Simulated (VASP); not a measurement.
Here is a VASP 6.6.1 calculation.

POSCAR

```
MgGeSb2
1.0
    2.1911648752      1.2650696305      7.2208234573
   -2.1911648752      1.2650696305      7.2208234573
    0.0000000000     -2.5301392610      7.2208234573
Mg Ge Sb
1 1 2
Direct
    1.0058516101      0.0058516101      0.0058516101
    0.4932466678      0.4932466678      0.4932466678
    0.3763498917      0.3763498917      0.3763498917
    0.8745518305      0.8745518305      0.8745518305
```

Contents of INCAR.step1:

```
PREC = Accurate ; ENCUT = 660
ISMEAR = -1 ; SIGMA = 0.02
LREAL = F ; LASPH = T
NELM = 120 ; NBANDS = 21
GGA = PE ; ALGO = Normal
EDIFF = 1E-5 ; LWAVE = T
LCHARG = F ; GGA_COMPAT = F
```

Contents of INCAR.step2:

```
PREC = Accurate ; ENCUT = 660
EDIFF = 1E-6 ; ISMEAR = -1
SIGMA = 0.02 ; LREAL = F
LASPH = T ; NELM = 120
ALGO = Normal ; ISIF = 2
LWAVE = F ; LCHARG = T
METAGGA = R2SCAN ; LMIXTAU = T
LELF = T ; LVHAR = T
NBANDS = 21 ; ISTART = 1
GGA_COMPAT = F
```

KPOINTS

```
Automatic mesh
0
Gamma
  6 6 6
```

Potentials or basis: VASP PAW PBE potentials, release 64 (Mg, Ge_d, Sb).

Command:

```bash
$ cat potpaw_PBE.64/Mg/POTCAR potpaw_PBE.64/Ge_d/POTCAR potpaw_PBE.64/Sb/POTCAR > POTCAR
$ cp INCAR.step1 INCAR
$ mpirun -np 1 vasp_std > vasp.out
$ cp INCAR.step2 INCAR
$ mpirun -np 1 vasp_std > vasp.out
```

(1) What does it give for the band gap on the k mesh?

(2) Predict the pressure.

(3) Estimate the largest force.

Results:

(1) zero (bands 13 and 14 overlap by 0.50 eV).

(2) 3.1 GPa.

(3) 0.178 eV/Å.

Caveat: the cell stands under pressure; the PAW data sets were made with another functional, which shifts forces and pressure a little; spin-orbit coupling is left out, which moves the levels of the heavy elements.

The r2SCAN single point behind this (4 atoms in its input) took 34 min on one MPI rank of Intel Xeon 8259CL. The host was shared, so the time is rough.
